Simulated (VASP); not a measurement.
# Mg2Cl (P3_121) in VASP: notebook

Runs on Mg2Cl. Level: PBE. Tasks: relaxation of cell and atoms, single point.

Everything below comes from runs of VASP 6.6.1. Logs are shortened: lines on timing, memory, paths and dates and some standing lists are left out, and cuts for length are marked.

## Step 1: The cell of the first run

The structure is trigonal, space group P3_121 (No. 152). Conventional cell: a = 6.089 Å, b = 6.089 Å, c = 6.929 Å, α = 90.00°, β = 90.00°, γ = 120.00°. Mg (site symmetry 1) has 3 Cl at 2.51 to 3.37 Å and 3 Mg at 3.03 to 3.43 Å within 3.5 Å. Cl (site symmetry 2) has 6 Mg at 2.51 to 3.37 Å within 3.4 Å.

## Step 2: Relaxation of cell and atoms, PBE

INCAR reads:

```
ALGO = Normal ; EDIFF = 1E-6
EDIFFG = -0.01 ; ENCUT = 600
GGA = PE ; IBRION = 2
ISIF = 3 ; ISMEAR = 0
LASPH = True ; LCHARG = False
LREAL = False ; LWAVE = False
NELM = 60 ; NSW = 100
PREC = Accurate ; SIGMA = 0.1
```

KPOINTS reads:

```
k-points
0
Gamma
  6 6 6
```

POSCAR reads:

```
Mg2Cl
1.0
    6.0893390582      0.0000000000      0.0000000000
   -3.0446695291      5.2735223167      0.0000000000
    0.0000000000      0.0000000000      6.9286214063
Mg Cl
6 3
Direct
    0.2390535032      0.3197293839      0.2878775903
    0.6802706161      0.9193241193      0.6212109236
    0.0806758807      0.7609464968      0.9545442570
    0.3197293839      0.2390535032      0.7121224097
    0.9193241193      0.6802706161      0.3787890764
    0.7609464968      0.0806758807      0.0454557430
    0.4795878208      0.0000000000      0.3333333333
    0.0000000000      0.4795878208      0.6666666667
    0.5204121792      0.5204121792      0.0000000000
```

Potentials or basis: VASP PAW PBE potentials, release 64 (Mg, Cl).

On the command line:

```console
$ cat potpaw_PBE.64/Mg/POTCAR potpaw_PBE.64/Cl/POTCAR > POTCAR
$ mpirun -np 1 vasp_std > vasp.out
```

OUTCAR:

```text
EDIFF = 1E-6
   EDIFFG = -0.01
   ENCUT = 600
   GGA = PE
   IBRION = 2
   ISIF = 3
   ISMEAR = 0
   LASPH = True
   LREAL = False
   NELM = 60
   NSW = 100
   PREC = Accurate

 ion  position               nearest neighbor table
   1  0.239  0.320  0.288-   9 2.51   7 2.98   6 3.03   4 3.06   5 3.43   5 3.64   5 3.64
   2  0.680  0.919  0.621-   7 2.51   8 2.98   5 3.03   6 3.06   4 3.43   4 3.64   4 3.64
   3  0.081  0.761  0.955-   8 2.51   9 2.98   4 3.03   5 3.06   6 3.43   6 3.64   6 3.64
   4  0.320  0.239  0.712-   9 2.51   8 2.98   3 3.03   1 3.06   2 3.43   2 3.64   2 3.64
   5  0.919  0.680  0.379-   8 2.51   7 2.98   2 3.03   3 3.06   1 3.43   1 3.64   1 3.64
   6  0.761  0.081  0.045-   7 2.51   9 2.98   1 3.03   2 3.06   3 3.43   3 3.64   3 3.64
   7  0.480  0.000  0.333-   6 2.51   2 2.51   1 2.98   5 2.98
   8  0.000  0.480  0.667-   5 2.51   3 2.51   4 2.98   2 2.98
   9  0.520  0.520  0.000-   1 2.51   4 2.51   3 2.98   6 2.98

  LATTYP: Found a hexagonal cell.
 ALAT       =     6.0893390582
 C/A-ratio  =     1.1378281518

  Lattice vectors:

 A1 = (   6.0893390582,   0.0000000000,   0.0000000000)
 A2 = (  -3.0446695291,   5.2735223167,   0.0000000000)
 A3 = (   0.0000000000,   0.0000000000,   6.9286214063)

Analysis of symmetry for initial positions (statically):
=====================================================================
 Subroutine PRICEL returns:
 Original cell was already a primitive cell.

 Routine SETGRP: Setting up the symmetry group for a
 hexagonal supercell.

 Subroutine GETGRP returns: Found  6 space group operations
 (whereof  2 operations were pure point group operations)
 out of a pool of 24 trial point group operations.

The static configuration has the point symmetry C_2 .
 The point group associated with its full space group is D_3 .

Analysis of symmetry for dynamics (positions and initial velocities):
=====================================================================
 Subroutine PRICEL returns:
 Original cell was already a primitive cell.

 Routine SETGRP: Setting up the symmetry group for a
 hexagonal supercell.

 Subroutine GETGRP returns: Found  6 space group operations
 (whereof  2 operations were pure point group operations)
 out of a pool of 24 trial point group operations.

The dynamic configuration has the point symmetry C_2 .
 The point group associated with its full space group is D_3 .

 Subroutine INISYM returns: Found  6 space group operations
[... 132 lines left out ...]
  volume/ion in A,a.u.               =      24.72       166.83
  Fermi-wavevector in a.u.,A,eV,Ry     =   0.866576  1.637592 10.217360  0.750955
  Thomas-Fermi vector in A             =   1.984985
   LORBIT       =      0    0 simple, 1 ext, 2 COOP (PROOUT), +10 PAW based schemes
   GGA     = PE    functional components
   LHFCALC =     F    Hartree Fock is set to
   AEXX    =    0.0000 exact exchange contribution
   IVDW    =     0    specifies the selected vdW correction
   LEPSILON=     F    determine dielectric tensor
   LRPA    =     F    only Hartree local field effects (RPA)
 conjugate gradient relaxation of ions
 non-spin polarized calculation
 Gauss-broadening in eV      SIGMA  =   0.10
  energy-cutoff  :      600.00
  volume of cell :      222.49
 maximum number of plane-waves:      7448
 NGX is ok and might be reduce to    50

--------------------------------------- Ionic step        1  -------------------------------------------

 number of electron      33.0000003 magnetization

 Free energy of the ion-electron system (eV)
  ---------------------------------------------------
  ext. energy  EPLUGINS =         0.00000000
  ---------------------------------------------------
  free energy    TOTEN  =       -18.90321101 eV

  energy without entropy =      -18.88857378  energy(sigma->0) =      -18.89589240

------------------------ aborting loop because EDIFF is reached ----------------------------------------

  FORCE on cell =-STRESS in cart. coord.  units (eV):
  Direction    XX          YY          ZZ          XY          YZ          ZX
  --------------------------------------------------------------------------------------
  -------------------------------------------------------------------------------------
  Total        0.2778002      0.2778002     -0.1871934     -0.0000000      0.0000000      0.0000000
  in kB        2.0004395      2.0004395     -1.3479793     -0.0000000      0.0000000      0.0000000
  external PRESSURE =       0.8842999 kB  Pullay stress =       0.0000000 kB
[... 110 lines left out ...]
  FREE ENERGIE OF THE ION-ELECTRON SYSTEM (eV)
  ---------------------------------------------------
  free  energy   TOTEN  =       -18.9059415789 eV

  energy  without entropy=      -18.8914142407  energy(sigma->0) =      -18.89867791

[... ionic steps 4 to 32 ...]

--------------------------------------- Ionic step       33  -------------------------------------------

 number of electron      32.9999997 magnetization

------------------------ aborting loop because EDIFF is reached ----------------------------------------
[... 81 lines left out ...]
--------------------------------------- Ionic step       35  -------------------------------------------

 number of electron      32.9999997 magnetization

 Free energy of the ion-electron system (eV)
  ---------------------------------------------------
  ext. energy  EPLUGINS =         0.00000000
  ---------------------------------------------------
  free energy    TOTEN  =       -18.96408095 eV

  energy without entropy =      -18.95091724  energy(sigma->0) =      -18.95749910

 E-fermi :   3.1921     XC(G=0):  -8.3425

 val. band max:        3.1106264729   @ k =   0.1667   0.1667   0.3333
 cond. band min:       3.2328175132   @ k =   0.1667   0.1667   0.0000
 fundamental gap:      0.1221910403
 Fermi energy:         3.1921301384

 k-point     1 :       0.0000    0.0000    0.0000
  band No.  band energies     occupation
      1     -13.9168      2.00000
      2     -13.6482      2.00000
      3     -13.6482      2.00000
      4      -3.1165      2.00000
      5      -3.1165      2.00000
      6      -3.0381      2.00000
[... 565 lines left out ...]
     20       4.9533      0.00000
     21       5.3125      0.00000

 [... further k-points ...]

------------------------ aborting loop because EDIFF is reached ----------------------------------------

  FORCE on cell =-STRESS in cart. coord.  units (eV):
  Direction    XX          YY          ZZ          XY          YZ          ZX
  --------------------------------------------------------------------------------------
  -------------------------------------------------------------------------------------
  Total        0.0126038      0.0126038     -0.0772919      0.0000000      0.0000000      0.0000000
  in kB        0.0916968      0.0916968     -0.5623254      0.0000000      0.0000000      0.0000000
  external PRESSURE =      -0.1263106 kB  Pullay stress =       0.0000000 kB
[... 24 lines left out ...]
  FREE ENERGIE OF THE ION-ELECTRON SYSTEM (eV)
  ---------------------------------------------------
  free  energy   TOTEN  =       -18.9640809541 eV

  energy  without entropy=      -18.9509172419  energy(sigma->0) =      -18.95749910

 reached required accuracy - stopping structural energy minimisation
```

CONTCAR:

```text
Mg2Cl
   1.00000000000000
     6.2801096184798535   -0.0000000000000001    0.0000000000000000
    -3.1400548092399267    5.4387344682004697   -0.0000000000000000
     0.0000000000000000    0.0000000000000000    6.4475024551367568
  Mg              Cl
     6     3
Direct
     0.2103547230730951    0.3742590642615553    0.3143147180534032
     0.6257409357384415    0.8360956588115479    0.6476480513534079
     0.1639043411884635    0.7896452769268968    0.9809813847534067
     0.3742590642615666    0.2103547230731032    0.6856852819465963
     0.8360956588115397    0.6257409357384445    0.3523519486465926
     0.7896452769268937    0.1639043411884521    0.0190186152465937
     0.4916968061227312    0.0000000000000000    0.3333333332999970
     0.9999999999999997    0.4916968061227307    0.6666666667000030
     0.5083031938772691    0.5083031938772695    0.0000000000000000

  0.00000000E+00  0.00000000E+00  0.00000000E+00
  0.00000000E+00  0.00000000E+00  0.00000000E+00
  0.00000000E+00  0.00000000E+00  0.00000000E+00
  0.00000000E+00  0.00000000E+00  0.00000000E+00
  0.00000000E+00  0.00000000E+00  0.00000000E+00
  0.00000000E+00  0.00000000E+00  0.00000000E+00
  0.00000000E+00  0.00000000E+00  0.00000000E+00
  0.00000000E+00  0.00000000E+00  0.00000000E+00
  0.00000000E+00  0.00000000E+00  0.00000000E+00
```

Run time: 27 min. Hardware: 1 thread of Intel Xeon 6975P-C (Granite Rapids), shared host; peak memory 0.49 GiB.

Results:

* Free energy: -18.9641 eV
* Relaxed volume: 24.47 Å³/atom
* Relaxed cell: a = 6.280 Å, b = 6.280 Å, c = 6.448 Å, α = 90.00°, β = 90.00°, γ = 120.00°
* Space group after relaxing (to 0.1 Å): P3_121 (No. 152)
* Energy gained by relaxing: 6.8 meV/atom
* Ionic steps: 35
* Pressure after relaxing: 0.0 GPa
* Largest force after relaxing: 0.007 eV/Å
* Band gap on the k mesh: zero (an odd number of electrons rules out a gap without spin polarisation)

Forces on the atoms (eV/Å):
```
Mg  -0.004  0.000  0.001
Mg   0.002 -0.004  0.001
Mg   0.002  0.003  0.001
Mg   0.002 -0.003 -0.001
Mg  -0.004  0.000 -0.001
Mg   0.002  0.004 -0.001
Cl  -0.007  0.000  0.000
Cl   0.003 -0.006  0.000
Cl   0.003  0.006  0.000
```

Step by step:
| step | energy change (eV) | largest force (eV/Å) | pressure (GPa) | volume (Å³) |
| --- | --- | --- | --- | --- |
| 1 | 0.0000 | 0.0373 | 0.09 | 222.49 |
| 2 | -0.0012 | 0.0295 | 0.03 | 222.93 |
| 3 | -0.0027 | 0.0219 | -0.07 | 224.10 |
| 4 | -0.0027 | 0.0231 | -0.08 | 224.24 |
| 5 | -0.0032 | 0.0241 | 0.00 | 223.79 |
| 6 | -0.0033 | 0.0253 | 0.03 | 223.60 |
| 7 | -0.0037 | 0.0241 | 0.02 | 223.65 |
| 8 | -0.0048 | 0.0241 | 0.00 | 223.80 |
| 9 | -0.0063 | 0.0367 | -0.05 | 224.10 |
| 10 | -0.0066 | 0.0767 | -0.12 | 224.70 |
| 11 | -0.0069 | 0.0601 | -0.09 | 224.46 |
| 12 | -0.0071 | 0.0604 | -0.09 | 224.43 |
| 13 | -0.0078 | 0.0615 | -0.08 | 224.32 |
| 14 | -0.0090 | 0.0637 | -0.07 | 224.11 |
| 15 | -0.0115 | 0.0688 | -0.05 | 223.69 |
| 16 | -0.0161 | 0.0821 | 0.00 | 222.84 |
| 17 | -0.0214 | 0.1205 | 0.14 | 221.11 |
| 18 | -0.0245 | 0.1104 | 0.09 | 221.22 |
| 19 | -0.0311 | 0.0870 | -0.04 | 221.52 |
| 20 | -0.0320 | 0.0869 | -0.23 | 222.08 |
| 21 | -0.0338 | 0.0767 | -0.15 | 221.81 |
| 22 | -0.0381 | 0.0657 | -0.03 | 220.91 |
| 23 | -0.0414 | 0.0568 | 0.19 | 219.35 |
| 24 | -0.0454 | 0.0651 | 0.06 | 220.26 |
| 25 | -0.0484 | 0.0807 | -0.13 | 221.64 |
| 26 | -0.0486 | 0.0833 | -0.18 | 222.10 |
| 27 | -0.0525 | 0.0641 | -0.11 | 221.60 |
| 28 | -0.0569 | 0.0318 | 0.02 | 220.72 |
| 29 | -0.0568 | 0.0365 | 0.27 | 218.98 |
| 30 | -0.0583 | 0.0255 | 0.14 | 219.85 |
| 31 | -0.0601 | 0.0200 | -0.08 | 221.08 |
| 32 | -0.0601 | 0.0192 | -0.05 | 220.92 |
| 33 | -0.0606 | 0.0133 | -0.01 | 220.42 |
| 34 | -0.0607 | 0.0145 | 0.03 | 220.00 |
| 35 | -0.0609 | 0.0069 | -0.01 | 220.22 |

Final structure:
```cif
data_structure
_symmetry_space_group_name_H-M 'P 1'
_symmetry_Int_Tables_number 1
_cell_length_a 6.2801
_cell_length_b 6.2801
_cell_length_c 6.4475
_cell_angle_alpha 90.000
_cell_angle_beta 90.000
_cell_angle_gamma 120.000
_cell_volume 220.22
loop_
_atom_site_label
_atom_site_type_symbol
_atom_site_fract_x
_atom_site_fract_y
_atom_site_fract_z
_atom_site_occupancy
Mg1 Mg 0.21035 0.37426 0.31431 1
Mg2 Mg 0.62574 0.83610 0.64765 1
Mg3 Mg 0.16390 0.78965 0.98098 1
Mg4 Mg 0.37426 0.21035 0.68569 1
Mg5 Mg 0.83610 0.62574 0.35235 1
Mg6 Mg 0.78965 0.16390 0.01902 1
Cl1 Cl 0.49170 0.00000 0.33333 1
Cl2 Cl 0.00000 0.49170 0.66667 1
Cl3 Cl 0.50830 0.50830 0.00000 1
```

## Step 3: Single point, PBE

INCAR reads:

```
ALGO = Normal
EDIFF = 1E-6
ENCUT = 520
GGA = PE
ISIF = 2
ISMEAR = 0
LASPH = T
LCHARG = F
LREAL = F
LWAVE = F
NBANDS = 26
NELM = 100
PREC = Accurate
SIGMA = 0.1
```

KPOINTS reads:

```
k-points
0
Gamma
  3 3 4
```

POSCAR reads:

```
Mg2Cl
1.0
    6.0893390582      0.0000000000      0.0000000000
   -3.0446695291      5.2735223167      0.0000000000
    0.0000000000      0.0000000000      6.9286214063
Mg Cl
6 3
Direct
    0.2390535032      0.3197293839      0.2878775903
    0.6802706161     -0.0806758807      0.6212109236
    1.0806758807      0.7609464968      0.9545442570
    0.3197293839      0.2390535032      0.7121224097
   -0.0806758807      0.6802706161      0.3787890764
    0.7609464968      1.0806758807      0.0454557430
    0.4795878208      0.0000000000      0.3333333333
    0.0000000000      0.4795878208      0.6666666667
    0.5204121792      0.5204121792      0.0000000000
```

Potentials or basis: VASP PAW PBE potentials, release 64 (Mg, Cl).

On the command line:

```console
$ cat potpaw_PBE.64/Mg/POTCAR potpaw_PBE.64/Cl/POTCAR > POTCAR
$ mpirun -np 1 vasp_std > vasp.out
```

Run time: 79 s. Hardware: 1 thread of Oxide Virtual Turin-like, shared host; peak memory 0.32 GiB.

The run converged. Its results:

| Property | Result |
| --- | --- |
| Free energy | -18.9021 eV |
| Pressure | -0.1 GPa |
| Largest force | 0.023 eV/Å |
| Band gap on the k mesh | zero (an odd number of electrons rules out a gap without spin polarisation) |

Forces on the atoms (eV/Å):
```
Mg  -0.003 -0.011  0.019
Mg   0.011  0.003  0.019
Mg  -0.008  0.008  0.019
Mg  -0.008 -0.008 -0.019
Mg  -0.003  0.011 -0.019
Mg   0.011 -0.003 -0.019
Cl  -0.002  0.000  0.000
Cl   0.001 -0.002  0.000
Cl   0.001  0.002  0.000
```

Stress tensor (GPa, compression positive):
```
-0.03  0.00  0.00
 0.00 -0.03  0.00
 0.00  0.00 -0.13
```

Levels at points of the mesh, in eV from the Fermi level:
| k point | band 12 | band 13 | band 14 | band 15 | band 16 | band 17 | band 18 | band 19 | band 20 | band 21 |
| --- | --- | --- | --- | --- | --- | --- | --- | --- | --- | --- |
| (0.00, 0.00, 0.00) | -4.87 | -4.40 | -1.58 | -1.58 | -0.50 | 0.62 | 0.62 | 0.91 | 0.91 | 1.99 |
| (0.00, 0.00, 0.50) | -4.65 | -3.06 | -3.06 | -0.24 | 0.10 | 0.25 | 0.25 | 0.53 | 1.65 | 1.65 |

Caveat: the k points lie up to 0.40 Å⁻¹ apart, too coarse for converged energies and pressures of a metal.

(Continued in part 2 of 2.)

The gap in the log of VASP goes by the Fermi energy; the results here count the filled bands.